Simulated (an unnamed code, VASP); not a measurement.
## Ta in VASP and in the unnamed code

Contents of INCAR:

```
PREC     = Accurate       # precision mode
ENCUT    = 520            # plane-wave cutoff, eV
EDIFF    = 1E-6           # SCF threshold, eV
ISMEAR   = 0              # smearing method
SIGMA    = 0.1            # smearing width, eV
LREAL    = Auto         
LASPH    = True           # aspherical terms in the spheres
NELM     = 100            # most SCF steps
ALGO     = Normal         # electronic algorithm
ISIF     = 2              # what is computed and relaxed
LWAVE    = False          # write WAVECAR
LCHARG   = False          # write CHGCAR
LDIPOL   = True         
IDIPOL   = 3            
DIPOL    = 0.5 0.5 0.413
GGA      = PE             # functional
NBANDS   = 102            # bands
```

Contents of KPOINTS:

```
Automatic mesh
0
Gamma
  3 3 1
```

Contents of POSCAR:

```
Ta
1.0
    6.6375792808      0.0000000000      0.0000000000
    0.0000000000      6.6375792808      0.0000000000
    0.0000000000      0.0000000000     25.3248844606
Ta
16
Direct
    0.2500000000      0.7500000000      0.3158948271
    0.2500000000      0.2500000000      0.3158948271
    0.7500000000      0.7500000000      0.3158948271
    0.7500000000      0.2500000000      0.3158948271
    0.5000000000      0.5000000000      0.3814191072
    0.5000000000      0.0000000000      0.3814191072
    0.0000000000      0.5000000000      0.3814191072
    0.0000000000      0.0000000000      0.3814191072
    0.7500598948      0.2500585123      0.4457214392
    0.7579149551      0.7500382114      0.4457938459
    0.2488362145      0.2500220697      0.4467686087
    0.2433627287      0.7500444498      0.4462609260
   -0.0016824809      0.0216967434      0.5132560380
   -0.0017485021      0.4785711029      0.5132355537
    0.5049013165     -0.0118865360      0.5024495137
    0.5047900977      0.5119987032      0.5024490291
```

Input for the unnamed code:

```yaml
crystal:
  lattice:
    - [6.6375792808, 0.0, 0.0]
    - [0.0, 6.6375792808, 0.0]
    - [0.0, 0.0, 25.3248844606]
  atoms:
    - { symbol: Ta, position: [0.25, 0.75, 0.3158948271] }
    - { symbol: Ta, position: [0.25, 0.25, 0.3158948271] }
    - { symbol: Ta, position: [0.75, 0.75, 0.3158948271] }
    - { symbol: Ta, position: [0.75, 0.25, 0.3158948271] }
    - { symbol: Ta, position: [0.5, 0.5, 0.3814191072] }
    - { symbol: Ta, position: [0.5, 0.0, 0.3814191072] }
    - { symbol: Ta, position: [0.0, 0.5, 0.3814191072] }
    - { symbol: Ta, position: [0.0, 0.0, 0.3814191072] }
    - { symbol: Ta, position: [0.7500598948, 0.2500585123, 0.4457214392] }
    - { symbol: Ta, position: [0.7579149551, 0.7500382114, 0.4457938459] }
    - { symbol: Ta, position: [0.2488362145, 0.2500220697, 0.4467686087] }
    - { symbol: Ta, position: [0.2433627287, 0.7500444498, 0.446260926] }
    - { symbol: Ta, position: [-0.0016824809, 0.0216967434, 0.513256038] }
    - { symbol: Ta, position: [-0.0017485021, 0.4785711029, 0.5132355537] }
    - { symbol: Ta, position: [0.5049013165, -0.011886536, 0.5024495137] }
    - { symbol: Ta, position: [0.5047900977, 0.5119987032, 0.5024490291] }
basis:
  ecutwfc: 420
kpoints:
  mp_grid: { grid: [3, 3, 1] }
hamiltonian:
  xc: pbe
scf:
  occupations: { method: gaussian, width: 0.1 }
output:
  forces: true
  eigenvalues: true
  write_density: true
  volumetric_format: npy
efield:
  axis: 3
  dipole_correction: true
  ramp_width: 0.04
```

Alike in both runs: task single point; functional PBE; k mesh 3 × 3 × 1; occupations gaussian, width 0.1 eV; no spin polarisation.

|  | VASP | unnamed code |
| --- | --- | --- |
| version | VASP 6.6.1 | unnamed code |
| potentials or method | VASP PAW PBE potentials, release 64 (Ta_pv) | scalar-relativistic, plane waves, PAW |
| plane-wave cutoff (eV) | 520 | 420 |
| valence electrons in the cell | 176 | 208 |

The unnamed code gave:

| Quantity | Value |
| --- | --- |
| gap on the k mesh at the Fermi level (eV) | none |
| rms of the force components (eV/Å) | 0.447 |

Problem. What did VASP give for the same quantities?

Solution. gap on the k mesh at the Fermi level (eV): none; rms of the force components (eV/Å): 0.451.

Atom by atom the forces differ by 0.005 eV/Å (rms over components). A gap of «none» marks a metal or a gap that the smearing closes. The functional is the same, so the differences come from potentials, cutoffs and numerics. VASP's potentials hold 176 valence electrons a cell and the unnamed code's 208, so a difference there can come from the potentials and not from the codes.

Spin-orbit coupling is off throughout.

Cost of the runs:

- unnamed code: 17 s of wall time on 4 threads of an Intel Xeon Platinum 8259CL (Skylake/Cascade Lake), started by `dft run input.yaml --threads 4 --pin off --max-ram 10240MiB --backend cpu --events-out ev --progress --plain --runs-dir out`.

Each time is that of a single run on a host shared with other jobs, which can slow it. A run may also have computed things that aren't shown. The unnamed code was a development build. These times show the scale of the cost.
